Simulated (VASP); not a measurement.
# Al (Fm-3m) in VASP: single point with LDA

Aim: the single point of Al with LDA.

All numbers are computed with VASP 6.6.1; they aren't measurements. Logs are shortened: lines on timing, memory, paths and dates and some standing lists are left out, and cuts for length are marked.

**1. The cell of the first run**

The structure is cubic, space group Fm-3m (No. 225). The conventional cell has a = 3.991 Å, b = 3.991 Å, c = 3.991 Å, α = 90.00°, β = 90.00°, γ = 90.00°. Al (site symmetry m-3m) has 12 Al at 2.82 Å within 3.7 Å.

**2. Single point, LDA**

File INCAR:

```
ALGO     = Normal         # electronic algorithm
EDIFF    = 1E-6           # SCF threshold, eV
ENCUT    = 500            # plane-wave cutoff, eV
GGA_COMPAT= False        
ISIF     = 2              # what is computed and relaxed
ISMEAR   = 0              # smearing method
LASPH    = True           # aspherical terms in the spheres
LCHARG   = False          # write CHGCAR
LREAL    = False          # projectors in reciprocal space
LWAVE    = False          # write WAVECAR
NBANDS   = 8              # bands
NELM     = 120            # most SCF steps
PREC     = Accurate       # precision mode
SIGMA    = 0.05           # smearing width, eV
```

File KPOINTS:

```
k-points
0
Gamma
  9 9 9
```

File POSCAR:

```
Al
1.0
    0.0000000000      1.9953743908      1.9953743908
    1.9953743908      0.0000000000      1.9953743908
    1.9953743908      1.9953743908      0.0000000000
Al
1
Direct
    0.0000000000      0.0000000000      0.0000000000
```

Potentials or basis: VASP PAW LDA potentials, release 64 (Al).

On the command line:

```
cat potpaw_LDA.64/Al/POTCAR > POTCAR
mpirun -np 1 vasp_std > vasp.out
```

OUTCAR:

```text
EDIFF = 1E-6
   ENCUT = 500
   ISIF = 2
   ISMEAR = 0
   LASPH = True
   LREAL = False
   NELM = 120
   PREC = Accurate

 ion  position               nearest neighbor table
   1  0.000  0.000  0.000-

  LATTYP: Found a face centered cubic cell.
 ALAT       =     3.9907487816

  Lattice vectors:

 A1 = (   0.0000000000,   1.9953743908,   1.9953743908)
 A2 = (   1.9953743908,   0.0000000000,   1.9953743908)
 A3 = (   1.9953743908,   1.9953743908,   0.0000000000)

Analysis of symmetry for initial positions (statically):
=====================================================================
 Subroutine PRICEL returns:
 Original cell was already a primitive cell.

 Routine SETGRP: Setting up the symmetry group for a
 face centered cubic supercell.

 Subroutine GETGRP returns: Found 48 space group operations
 (whereof 48 operations were pure point group operations)
 out of a pool of 48 trial point group operations.

The static configuration has the point symmetry O_h .

Analysis of symmetry for dynamics (positions and initial velocities):
=====================================================================
 Subroutine PRICEL returns:
 Original cell was already a primitive cell.

 Routine SETGRP: Setting up the symmetry group for a
 face centered cubic supercell.

 Subroutine GETGRP returns: Found 48 space group operations
 (whereof 48 operations were pure point group operations)
 out of a pool of 48 trial point group operations.

The dynamic configuration has the point symmetry O_h .

 Subroutine INISYM returns: Found 48 space group operations
 (whereof 48 operations are pure point group operations),
 and found     1 'primitive' translations

----------------------------------------------------------------------------------------

                                     Primitive cell

  volume of cell :      15.8892

  direct lattice vectors                    reciprocal lattice vectors
     0.000000000  1.995374391  1.995374391    -0.250579542  0.250579542  0.250579542
     1.995374391  0.000000000  1.995374391     0.250579542 -0.250579542  0.250579542
     1.995374391  1.995374391  0.000000000     0.250579542  0.250579542 -0.250579542

  length of vectors
     2.821885525  2.821885525  2.821885525     0.434016497  0.434016497  0.434016497

  position of ions in fractional coordinates (direct lattice)
     0.000000000  0.000000000  0.000000000

  ion indices of the primitive-cell ions
   primitive index   ion index
                 1           1

----------------------------------------------------------------------------------------

 KPOINTS: k-points

Automatic generation of k-mesh.
 Grid dimensions read from file:
 generate k-points for:    9    9    9

 Generating k-lattice:

  Cartesian coordinates                     Fractional coordinates (reciprocal lattice)
    -0.027842171  0.027842171  0.027842171     0.111111111  0.000000000  0.000000000
     0.027842171 -0.027842171  0.027842171     0.000000000  0.111111111  0.000000000
     0.027842171  0.027842171 -0.027842171     0.000000000  0.000000000  0.111111111

  Length of vectors
     0.048224055  0.048224055  0.048224055

  Shift w.r.t. Gamma in fractional coordinates (k-lattice)
     0.000000000  0.000000000  0.000000000

 Subroutine IBZKPT returns following result:
 ===========================================

 Found     35 irreducible k-points:

 Following reciprocal coordinates:
            Coordinates               Weight
  0.000000  0.000000  0.000000      1.000000
  0.111111  0.000000  0.000000      8.000000
  0.222222  0.000000  0.000000      8.000000
  0.333333  0.000000  0.000000      8.000000
  0.444444  0.000000  0.000000      8.000000
  0.111111  0.111111  0.000000      6.000000
[... 16 lines left out ...]
 -0.333333  0.333333  0.000000     12.000000
  0.444444  0.444444  0.000000      6.000000
 [... further k-points ...]
   k-points           NKPTS =     35   k-points in BZ     NKDIM =     35   number of bands    NBANDS=      8
   number of dos      NEDOS =    301   number of ions     NIONS =      1
   total plane-waves  NPLWV =  13824
   dimension x,y,z NGX =    24 NGY =   24 NGZ =   24
   dimension x,y,z NGXF=    48 NGYF=   48 NGZF=   48
   ions per type =               1
   NGX,Y,Z   is equivalent  to a cutoff of  14.14, 14.14, 14.14 a.u.
   NGXF,Y,Z  is equivalent  to a cutoff of  28.28, 28.28, 28.28 a.u.
 SYSTEM =  unknown system
   PREC   = accura    normal or accurate (medium, high low for compatibility)
   ISTART =      0    job   : 0-new  1-cont  2-samecut
   ICHARG =      2    charge: 1-file 2-atom 10-const
   ISPIN  =      1    spin polarized calculation?
   LNONCOLLINEAR =      F non collinear calculations
   LSORBIT =      F    spin-orbit coupling
   LASPH  =      T    aspherical Exc in radial PAW
   ENCUT  =  500.0 eV  36.75 Ry    6.06 a.u.   5.14  5.14  5.14*2*pi/ulx,y,z
   NELM   =    120;   NELMIN=  2; NELMDL= -5     # of ELM steps
   EDIFF  = 0.1E-05   stopping-criterion for ELM
   LREAL  =      F    real-space projection
   EDIFFG = 0.1E-04   stopping-criterion for IOM
   NSW    =      0    number of steps for IOM
   IBRION =     -1    ionic relax: 0-MD 1-quasi-New 2-CG
   NFREE  =      0    steps in history (QN), initial steepest desc. (CG)
   ISIF   =      2    stress and relaxation
   ISYM   =      2    0-nonsym 1-usesym 2-fastsym
   POTIM  = 0.5000    time-step for ionic-motion
   TEBEG  =    0.0;   TEEND  =   0.0 temperature during run
   PSTRESS=    0.0 pullay stress
   NELECT =       3.0000    total number of electrons
   NUPDOWN=      -1.0000    fix difference up-down
   EMIN   =  10.00;   EMAX   =-10.00  energy-range for DOS
   EFERMI =   0.00;   METHOD = LEGACY
   ISMEAR =     0;   SIGMA  =   0.05  broadening in eV -4-tet -1-fermi 0-gaus
   EFERMI_NEDOS =   21; number of points for ismear=-14 and -15
   IALGO  =     38    algorithm
   IMIX   =      4    mixing-type and parameters
     AMIX     =   0.40;   BMIX     =  1.00
     AMIX_MAG =   1.60;   BMIX_MAG =  1.00
  volume/ion in A,a.u.               =      15.89       107.23
  Fermi-wavevector in a.u.,A,eV,Ry     =   0.939177  1.774787 12.001070  0.882054
  Thomas-Fermi vector in A             =   2.066463
   LORBIT       =      0    0 simple, 1 ext, 2 COOP (PROOUT), +10 PAW based schemes
   GGA     = CA    functional components
   LHFCALC =     F    Hartree Fock is set to
   AEXX    =    0.0000 exact exchange contribution
   IVDW    =     0    specifies the selected vdW correction
   LEPSILON=     F    determine dielectric tensor
   LRPA    =     F    only Hartree local field effects (RPA)
 non-spin polarized calculation
 Gauss-broadening in eV      SIGMA  =   0.05
  energy-cutoff  :      500.00
  volume of cell :       15.89
 maximum number of plane-waves:       419
 NGX is ok and might be reduce to    24

 number of electron       3.0000000 magnetization

 Free energy of the ion-electron system (eV)
  ---------------------------------------------------
  ext. energy  EPLUGINS =         0.00000000
  ---------------------------------------------------
  free energy    TOTEN  =        -4.16031668 eV

  energy without entropy =       -4.15869166  energy(sigma->0) =       -4.15950417

 E-fermi :   8.1707     XC(G=0): -10.4832

 val. band max:        8.0536433811   @ k =   0.4444   0.4444   0.0000
 cond. band min:       8.1890595763   @ k =  -0.4444   0.3333   0.1111
 fundamental gap:      0.1354161952
 Fermi energy:         8.1707368150

 k-point     1 :       0.0000    0.0000    0.0000
  band No.  band energies     occupation
      1      -3.1733      2.00000
      2      20.9662      0.00000
      3      20.9662      0.00000
      4      20.9662      0.00000
      5      22.5794      0.00000
      6      22.5794      0.00000
      7      22.5794      0.00000
      8      25.0783      0.00000

 k-point     2 :       0.1111    0.0000    0.0000
  band No.  band energies     occupation
      1      -2.8304      2.00000
      2      17.2136      0.00000
      3      20.1633      0.00000
      4      20.1633      0.00000
      5      23.2491      0.00000
      6      23.8801      0.00000
      7      23.8801      0.00000
      8      26.3518      0.00000

 k-point     3 :       0.2222    0.0000    0.0000
  band No.  band energies     occupation
      1      -1.8066      2.00000
      2      12.7474      0.00000
      3      19.3915      0.00000
      4      19.3915      0.00000
      5      22.9310      0.00000
      6      23.6810      0.00000
      7      23.6810      0.00000
      8      26.6830      0.00000

 k-point     4 :       0.3333    0.0000    0.0000
  band No.  band energies     occupation
      1      -0.1175      2.00000
      2       8.6928      0.00000
      3      19.1384      0.00000
      4      19.1384      0.00000
      5      21.7626      0.00000
      6      21.7626      0.00000
      7      22.8521      0.00000
      8      25.9260      0.00000

 k-point     5 :       0.4444    0.0000    0.0000
  band No.  band energies     occupation
      1       2.2118      2.00000
      2       5.1699      2.00000
      3      19.4456      0.00000
      4      19.4456      0.00000
      5      20.3232      0.00000
      6      20.3232      0.00000
      7      23.2998      0.00000
      8      24.3457      0.00000
[... 177 lines left out ...]
 k-point    22 :      -0.4444    0.3333    0.0000
  band No.  band energies     occupation
      1       4.7690      2.00000
      2       7.6714      2.00000
      3       8.9849      0.00000
      4      14.7719      0.00000
      5      16.4137      0.00000
      6      23.2320      0.00000
      7      29.5272      0.00000
      8      31.8638      0.00000

 k-point    23 :      -0.3333    0.3333    0.0000
  band No.  band energies     occupation
      1       4.8152      2.00000
      2       7.0778      2.00000
      3       8.6142      0.00000
      4      15.6467      0.00000
      5      17.4626      0.00000
      6      27.1902      0.00000
      7      28.7472      0.00000
      8      28.7589      0.00000

 k-point    24 :       0.4444    0.4444    0.0000
  band No.  band energies     occupation
      1       3.9107      2.00000
      2       8.0536      1.99907
      3      13.6068      0.00000
      4      13.9963      0.00000
      5      13.9963      0.00000
      6      17.6068      0.00000
      7      33.4384      0.00000
      8      35.0379      0.00000

 [... further k-points ...]

------------------------ aborting loop because EDIFF is reached ----------------------------------------

  FORCE on cell =-STRESS in cart. coord.  units (eV):
  Direction    XX          YY          ZZ          XY          YZ          ZX
  --------------------------------------------------------------------------------------
  -------------------------------------------------------------------------------------
  Total        0.0082542      0.0082542      0.0082542      0.0000000     -0.0000000      0.0000000
  in kB        0.8323019      0.8323019      0.8323019      0.0000000     -0.0000000      0.0000000
  external PRESSURE =       0.8323019 kB  Pullay stress =       0.0000000 kB

 VOLUME and BASIS-vectors are now :
 -----------------------------------------------------------------------------
  energy-cutoff  :      500.00
  volume of cell :       15.89
      direct lattice vectors                 reciprocal lattice vectors
     0.000000000  1.995374391  1.995374391    -0.250579542  0.250579542  0.250579542
     1.995374391  0.000000000  1.995374391     0.250579542 -0.250579542  0.250579542
     1.995374391  1.995374391  0.000000000     0.250579542  0.250579542 -0.250579542

 POSITION                                       TOTAL-FORCE (eV/Angst)
 -----------------------------------------------------------------------------------
      0.00000      0.00000      0.00000        -0.000000     -0.000000     -0.000000
 -----------------------------------------------------------------------------------
    total drift:                                0.000000     -0.000000     -0.000000

  FREE ENERGIE OF THE ION-ELECTRON SYSTEM (eV)
  ---------------------------------------------------
  free  energy   TOTEN  =        -4.1603166776 eV

  energy  without entropy=       -4.1586916624  energy(sigma->0) =       -4.15950417
```

Run time: 4.9 s. Hardware: 1 thread of Intel Xeon 8481C, shared host; peak memory 0.12 GiB.

Results:

```yaml
Free_energy: -4.1603 eV
Pressure: 0.1 GPa
Band_gap_on_the_k_mesh: zero (an odd number of electrons rules out a gap without spin polarisation)
```

The gap in the log of VASP goes by the Fermi energy; the results here count the filled bands.